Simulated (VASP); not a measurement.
# Ga15CuHN16 (a cell with a defect) in VASP: single point with PBE

Aim: the single point of Ga15CuHN16 (a cell with a defect) with PBE.

Program: VASP 6.6.1. These are calculated values, not measurements. Logs are shortened: lines on timing, memory, paths and dates and some standing lists are left out, and cuts for length are marked.

## 1. The cell of the first run

The cell holds a defect, 33 atoms: a = 6.437 Å, b = 6.437 Å, c = 10.487 Å, α = 90.00°, β = 90.00°, γ = 120.00°.

## 2. Single point, PBE

Contents of INCAR:

```
SYSTEM = Ga15CuHN16
  PREC = Accurate
  ENCUT = 520
  EDIFF = 1E-7
  ISMEAR = -1
  SIGMA = 0.01
  LREAL = Auto
  LASPH = .True.
  NELM = 100
  ALGO = Normal
  ISIF = 2
  LWAVE = .False.
  LCHARG = .True.
  GGA = PE
  LELF = .True.
  LVHAR = .True.
  NELECT = 288.0
  NBANDS = 166
```

Contents of KPOINTS:

```
Automatic mesh
0
Gamma
  2 2 2
  0.5 0.5 0.5
```

Contents of POSCAR:

```
Ga15CuHN16
1.0
    6.4372426918      0.0000000000      0.0000000000
   -3.2186213459      5.5748157015      0.0000000000
    0.0000000000      0.0000000000     10.4870679887
Ga N Cu H
15 16 1 1
Direct
    0.3488879893      0.1738251823      0.2432397207
    0.1608548478      0.3433189796      0.5027137174
    0.3357122203      0.1669320907      0.7491065195
    0.1677531295      0.3367691216      0.9996266336
    0.3383568155      0.6691386132      0.2491732704
    0.1566041825      0.8140907043      0.5038912805
    0.3372106793      0.6673635019      0.7500932795
    0.1674744366      0.8361291897      0.9991607364
    0.8395037516      0.1702371062      0.2523874606
    0.8319552005      0.1668945100      0.7491078485
    0.6691700425      0.3371223355      0.9960672847
    0.8379482627      0.6696537266      0.2502053209
    0.6702726663      0.8408949354      0.4978153569
    0.8302011968      0.6625027500      0.7494708092
    0.6685314904      0.8377113306      1.0003925617
    0.2709348519      0.1335038092      0.4253085663
    0.1738923046      0.3379183242      0.1863848696
    0.3326136241      0.1686873416      0.9396507379
    0.1677130628      0.3339256909      0.6901554251
    0.3361186702      0.6693910195      0.4376425342
    0.1731472221      0.8360223243      0.1859336840
    0.3355306427      0.6699863751      0.9379717725
    0.1664945491      0.8318229186      0.6915991551
    0.8352226185      0.1667563351      0.4356535509
    0.6772250723      0.3386728461      0.1845672147
    0.8364650524      0.1686944504      0.9391622068
    0.6648389946      0.3311104418      0.7021044592
    0.8349449764      0.6835922596      0.4319096577
    0.6700192341      0.8366744817      0.1868053744
    0.8354752510      0.6723701188      0.9397080843
    0.6685936722      0.8344435658      0.6884496444
    0.7154304089      0.3692258877      0.5151553019
    0.0904289694      0.0409807704      0.3951221231
```

Potentials or basis: VASP PAW PBE potentials, release 64 (Ga_d, N, Cu, H).

The run is started by

```bash
> cat potpaw_PBE.64/Ga_d/POTCAR potpaw_PBE.64/N/POTCAR potpaw_PBE.64/Cu/POTCAR potpaw_PBE.64/H/POTCAR > POTCAR
> mpirun -np 1 vasp_std > vasp.out
```

OUTCAR:

```text
SYSTEM = Ga15CuHN16
   PREC = Accurate
   ENCUT = 520
   EDIFF = 1E-7
   ISMEAR = -1
   LREAL = Auto
   LASPH = .True.
   NELM = 100
   ISIF = 2
   GGA = PE
   NELECT = 288.0

 ion  position               nearest neighbor table
   1  0.349  0.174  0.243-  25 1.93  16 1.96  21 1.98  17 1.98
   2  0.161  0.343  0.503-  20 1.94  24 1.95  19 1.97  16 1.99
   3  0.336  0.167  0.749-  27 1.90  23 1.96  19 1.97  18 2.00
   4  0.168  0.337  1.000-  26 1.95  17 1.96  18 1.96  22 1.97
   5  0.338  0.669  0.249-  17 1.96  29 1.96  21 1.97  20 1.98
   6  0.157  0.814  0.504-  20 1.94  28 1.96  23 1.97  16 1.98  32 2.85
   7  0.337  0.667  0.750-  31 1.96  19 1.96  23 1.97  22 1.97
   8  0.167  0.836  0.999-  30 1.95  18 1.96  21 1.96  22 1.97
   9  0.840  0.170  0.252-  24 1.92  25 1.98  29 1.98  17 1.99
  10  0.832  0.167  0.749-  27 1.91  31 1.96  19 1.97  26 1.99
  11  0.669  0.337  0.996-  30 1.96  26 1.96  18 1.97  25 1.98
  12  0.838  0.670  0.250-  28 1.91  25 1.97  29 1.98  21 1.99
[... 18 lines left out ...]
  31  0.669  0.834  0.688-   7 1.96  10 1.96  14 1.97  13 2.00
  32  0.715  0.369  0.515-  28 1.97  27 1.98  24 2.00   6 2.85
  33  0.090  0.041  0.395-  16 1.06

  LATTYP: Found a hexagonal cell.
 ALAT       =     6.4372426918
 C/A-ratio  =     1.6291242215

  Lattice vectors:

 A1 = (   6.4372426918,   0.0000000000,   0.0000000000)
 A2 = (  -3.2186213459,   5.5748157015,   0.0000000000)
 A3 = (   0.0000000000,   0.0000000000,  10.4870679887)

Analysis of symmetry for initial positions (statically):
=====================================================================
 Subroutine PRICEL returns:
 Original cell was already a primitive cell.

 Routine SETGRP: Setting up the symmetry group for a
 hexagonal supercell.

 Subroutine GETGRP returns: Found  1 space group operations
 (whereof  1 operations were pure point group operations)
 out of a pool of 24 trial point group operations.

The static configuration has the point symmetry C_1 .

Analysis of symmetry for dynamics (positions and initial velocities):
=====================================================================
 Subroutine PRICEL returns:
 Original cell was already a primitive cell.

 Routine SETGRP: Setting up the symmetry group for a
 hexagonal supercell.

 Subroutine GETGRP returns: Found  1 space group operations
 (whereof  1 operations were pure point group operations)
 out of a pool of 24 trial point group operations.

The dynamic configuration has the point symmetry C_1 .

 Subroutine INISYM returns: Found  1 space group operations
 (whereof  1 operations are pure point group operations),
 and found     1 'primitive' translations

----------------------------------------------------------------------------------------

                                     Primitive cell

  volume of cell :     376.3436

  direct lattice vectors                    reciprocal lattice vectors
     6.437242692  0.000000000  0.000000000     0.155346015  0.089689064  0.000000000
    -3.218621346  5.574815702  0.000000000     0.000000000  0.179378127  0.000000000
     0.000000000  0.000000000 10.487067989     0.000000000  0.000000000  0.095355537

  length of vectors
     6.437242692  6.437242692 10.487067989     0.179378127  0.179378127  0.095355537

  position of ions in fractional coordinates (direct lattice)
     0.348887989  0.173825182  0.243239721
     0.160854848  0.343318980  0.502713717
     0.335712220  0.166932091  0.749106520
     0.167753129  0.336769122  0.999626634
     0.338356815  0.669138613  0.249173270
     0.156604182  0.814090704  0.503891280
[... 25 lines left out ...]
     0.715430409  0.369225888  0.515155302
     0.090428969  0.040980770  0.395122123

  ion indices of the primitive-cell ions
   primitive index   ion index
                 1           1
                 2           2
                 3           3
                 4           4
                 5           5
                 6           6
[... 25 lines left out ...]
                32          32
                33          33

----------------------------------------------------------------------------------------

 KPOINTS: Automatic mesh

Automatic generation of k-mesh.
 Grid dimensions read from file:
 generate k-points for:    2    2    2

 Generating k-lattice:

  Cartesian coordinates                     Fractional coordinates (reciprocal lattice)
     0.077673008  0.044844532  0.000000000     0.500000000 -0.000000000  0.000000000
     0.000000000  0.089689064  0.000000000     0.000000000  0.500000000  0.000000000
     0.000000000  0.000000000  0.047677769     0.000000000  0.000000000  0.500000000

  Length of vectors
     0.089689064  0.089689064  0.047677769

  Shift w.r.t. Gamma in fractional coordinates (k-lattice)
     0.500000000  0.500000000  0.500000000

 Subroutine IBZKPT returns following result:
 ===========================================

 Found     12 irreducible k-points:

 Following reciprocal coordinates:
            Coordinates               Weight
  0.250000  0.250000  0.250000      2.000000
 -0.250000  0.500000  0.250000      2.000000
  0.500000  0.250000  0.250000      2.000000
 -0.250000 -0.250000  0.250000      2.000000
  0.250000  0.500000  0.250000      2.000000
  0.500000 -0.250000  0.250000      2.000000
 -0.250000  0.250000  0.250000      2.000000
 -0.250000  0.000000  0.250000      2.000000
  0.000000 -0.250000  0.250000      2.000000
  0.250000 -0.250000  0.250000      2.000000
  0.250000 -0.000000  0.250000      2.000000
  0.000000  0.250000  0.250000      2.000000
   k-points           NKPTS =     12   k-points in BZ     NKDIM =     12   number of bands    NBANDS=    166
   number of dos      NEDOS =    301   number of ions     NIONS =     33
   total plane-waves  NPLWV = 184320
   dimension x,y,z NGX =    48 NGY =   48 NGZ =   80
   dimension x,y,z NGXF=    96 NGYF=   96 NGZF=  160
   ions per type =              15  16   1   1
   NGX,Y,Z   is equivalent  to a cutoff of  12.40, 12.40, 12.68 a.u.
   NGXF,Y,Z  is equivalent  to a cutoff of  24.79, 24.79, 25.36 a.u.
 SYSTEM =  Ga15CuHN16
   PREC   = accura    normal or accurate (medium, high low for compatibility)
   ISTART =      0    job   : 0-new  1-cont  2-samecut
   ICHARG =      2    charge: 1-file 2-atom 10-const
   ISPIN  =      1    spin polarized calculation?
   LNONCOLLINEAR =      F non collinear calculations
   LSORBIT =      F    spin-orbit coupling
   LASPH  =      T    aspherical Exc in radial PAW
   ENCUT  =  520.0 eV  38.22 Ry    6.18 a.u.  11.97 11.97 19.50*2*pi/ulx,y,z
   NELM   =    100;   NELMIN=  2; NELMDL= -5     # of ELM steps
   EDIFF  = 0.1E-06   stopping-criterion for ELM
   LREAL  =      T    real-space projection
   EDIFFG = 0.1E-05   stopping-criterion for IOM
   NSW    =      0    number of steps for IOM
   IBRION =     -1    ionic relax: 0-MD 1-quasi-New 2-CG
   NFREE  =      0    steps in history (QN), initial steepest desc. (CG)
   ISIF   =      2    stress and relaxation
   ISYM   =      2    0-nonsym 1-usesym 2-fastsym
   POTIM  = 0.5000    time-step for ionic-motion
   TEBEG  =    0.0;   TEEND  =   0.0 temperature during run
   PSTRESS=    0.0 pullay stress
   NELECT =     288.0000    total number of electrons
   NUPDOWN=      -1.0000    fix difference up-down
   EMIN   =  10.00;   EMAX   =-10.00  energy-range for DOS
   EFERMI =   0.00;   METHOD = LEGACY
   ISMEAR =    -1;   SIGMA  =   0.01  broadening in eV -4-tet -1-fermi 0-gaus
   EFERMI_NEDOS =   21; number of points for ismear=-14 and -15
   IALGO  =     38    algorithm
   IMIX   =      4    mixing-type and parameters
     AMIX     =   0.40;   BMIX     =  1.00
     AMIX_MAG =   1.60;   BMIX_MAG =  1.00
  volume/ion in A,a.u.               =      11.40        76.96
  Fermi-wavevector in a.u.,A,eV,Ry     =   1.497422  2.829717 30.507965  2.242272
  Thomas-Fermi vector in A             =   2.609312
   LORBIT       =      0    0 simple, 1 ext, 2 COOP (PROOUT), +10 PAW based schemes
   GGA     = PE    functional components
   LHFCALC =     F    Hartree Fock is set to
   AEXX    =    0.0000 exact exchange contribution
   IVDW    =     0    specifies the selected vdW correction
   LEPSILON=     F    determine dielectric tensor
   LRPA    =     F    only Hartree local field effects (RPA)
 non-spin polarized calculation
  energy-cutoff  :      520.00
  volume of cell :      376.34
 maximum number of plane-waves:     10144
   NGX = 23   NGY = 23   NGZ = 39

 number of electron     287.9999963 magnetization

 Free energy of the ion-electron system (eV)
  ---------------------------------------------------
  ext. energy  EPLUGINS =         0.00000000
  ---------------------------------------------------
  free energy    TOTEN  =      -189.17123105 eV

  energy without entropy =     -189.17123105  energy(sigma->0) =     -189.17123105

 E-fermi :   7.1252     XC(G=0): -11.5526

 val. band max:        6.8740757051   @ k =  -0.2500   0.0000   0.2500
 cond. band min:       7.9825834141   @ k =   0.2500  -0.0000   0.2500
 fundamental gap:      1.1085077090
 Fermi energy:         7.1252374794

 k-point     1 :       0.2500    0.2500    0.2500
  band No.  band energies     occupation
      1     -11.1142      2.00000
      2     -10.4528      2.00000
      3     -10.2598      2.00000
      4     -10.2200      2.00000
      5     -10.1686      2.00000
      6     -10.1090      2.00000
[... 148 lines left out ...]
    155      10.9239      0.00000
    156      11.0406      0.00000

 k-point     2 :      -0.2500    0.5000    0.2500
  band No.  band energies     occupation
      1     -11.1034      2.00000
      2     -10.4624      2.00000
      3     -10.2657      2.00000
      4     -10.2083      2.00000
      5     -10.1858      2.00000
      6     -10.1051      2.00000
[... 1738 lines left out ...]
    155      10.2487      0.00000
    156      10.3628      0.00000
 [bands above 156 left out]

------------------------ aborting loop because EDIFF is reached ----------------------------------------

  FORCE on cell =-STRESS in cart. coord.  units (eV):
  Direction    XX          YY          ZZ          XY          YZ          ZX
  --------------------------------------------------------------------------------------
  -------------------------------------------------------------------------------------
  Total       14.9551693     17.3412695     18.3304435     -1.8414942     -0.7672059     -0.9605220
  in kB       63.6674471     73.8256008     78.0367318     -7.8396461     -3.2661644     -4.0891536
  external PRESSURE =      71.8432599 kB  Pullay stress =       0.0000000 kB

 VOLUME and BASIS-vectors are now :
 -----------------------------------------------------------------------------
  energy-cutoff  :      520.00
  volume of cell :      376.34
      direct lattice vectors                 reciprocal lattice vectors
     6.437242692  0.000000000  0.000000000     0.155346015  0.089689064  0.000000000
    -3.218621346  5.574815702  0.000000000     0.000000000  0.179378127  0.000000000
     0.000000000  0.000000000 10.487067989     0.000000000  0.000000000  0.095355537

 POSITION                                       TOTAL-FORCE (eV/Angst)
 -----------------------------------------------------------------------------------
      1.68640      0.96904      2.55087        -0.079321     -0.018960     -0.021558
     -0.06955      1.91394      5.27199        -0.030462     -0.016203      0.066068
      1.62377      0.93062      7.85593        -0.009826      0.046207      0.047382
     -0.00406      1.87743     10.48315         0.057980     -0.023055      0.050679
      0.02438      3.73032      2.61310        -0.061335      0.051052      0.034108
     -1.61215      4.53841      5.28434        -0.024758     -0.037678      0.084108
[... 25 lines left out ...]
      3.41700      2.05837      5.40247         0.033711     -0.003370      0.033455
      0.45021      0.22846      4.14367         0.230033      0.190899      0.043760
 -----------------------------------------------------------------------------------
    total drift:                               -0.008392     -0.002201      0.002999

  FREE ENERGIE OF THE ION-ELECTRON SYSTEM (eV)
  ---------------------------------------------------
  free  energy   TOTEN  =      -189.1712310489 eV

  energy  without entropy=     -189.1712310489  energy(sigma->0) =     -189.17123105
```

Run time: 2 h. Hardware: 1 thread of Intel Xeon Platinum 8259CL at 2.50GHz (Skylake/Cascade Lake), shared host; peak memory 0.76 GiB.

What came out:

```
Free energy   : -189.1712 eV
Largest force : 0.396 eV/Å
```

Forces on the atoms (eV/Å):
```
Ga  -0.079 -0.019 -0.022
Ga  -0.030 -0.016  0.066
Ga  -0.010  0.046  0.047
Ga   0.058 -0.023  0.051
Ga  -0.061  0.051  0.034
Ga  -0.025 -0.038  0.084
Ga  -0.056  0.043  0.056
Ga   0.059 -0.022  0.070
Ga  -0.049  0.018  0.085
Ga  -0.056  0.031  0.072
Ga   0.051 -0.031  0.034
Ga  -0.022  0.049  0.032
Ga   0.043  0.007  0.078
Ga  -0.051  0.021  0.031
Ga   0.050 -0.032  0.058
N   -0.347 -0.038 -0.187
N    0.024 -0.006 -0.031
N    0.000 -0.008 -0.064
N    0.007  0.009 -0.067
N    0.006 -0.018 -0.007
N    0.036  0.003 -0.075
N    0.001 -0.011 -0.075
N    0.027 -0.019 -0.190
N    0.095 -0.045 -0.082
N   -0.039 -0.007 -0.029
N    0.002  0.008 -0.046
N   -0.042 -0.004  0.072
N    0.166 -0.099  0.130
N   -0.023 -0.012 -0.051
N    0.006 -0.006 -0.084
N   -0.003 -0.020 -0.066
Cu   0.034 -0.003  0.033
H    0.230  0.191  0.044
```

Levels at points of the mesh, in eV from the Fermi level:
```csv
k point,band 142,band 143,band 144,band 145,band 146,band 147
"(0.25, 0.25, 0.25)",-1.44,-0.65,-0.51,1.81,2.53,2.70
```

Caveat: the k points lie up to 0.56 Å⁻¹ apart; the cell carries a net charge on a neutralising background, which shifts energy and pressure; the cell is charged against a uniform background, so pressure and absolute levels hang on convention.
